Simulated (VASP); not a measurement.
Ni: single point with LDA

Ni:

```
Ni
1.0
    -1.43699    1.43699    1.43699
     1.43699   -1.43699    1.43699
     1.43699    1.43699   -1.43699
Ni
1
Direct
  0.00000 0.00000 0.00000
```

This isn't the form of Ni at room conditions, which is fcc.

| Property | Result |
| --- | --- |
| Program | VASP 6.6.1 |
| Task | single point |
| Functional | LDA |
| Potentials or basis | VASP PAW LDA potentials, release 64 (Ni) |
| Cutoff | 520 eV |
| k mesh | 17 × 17 × 17 |
| Occupations | fermi-dirac, width 0.05 eV |
| Spin | no spin polarisation |
| Dipole correction | no |
| Further INCAR settings | ALGO = Normal; EDIFF = 1e-06; NBANDS = 11 |

* Pressure: -27.9 GPa
* Band gap on the k mesh: zero (bands 5 and 6 overlap by 0.84 eV)

Levels at points of the mesh, in eV from the Fermi level:
```csv
k point,band 2,band 3,band 4,band 5,band 6,band 7,band 8,band 9
"(0.00, 0.00, 0.00)",-1.67,-1.67,-1.67,-0.45,-0.45,25.70,25.70,25.70
```

Run time: 32 s on 1 thread of Intel Xeon 8259CL (shared host), peak memory 0.13 GiB.

Caveat: the cell stands under tension; the run has no spin polarisation. Spin polarisation is off, so any magnetic state and its effect on volume and gap are missing.
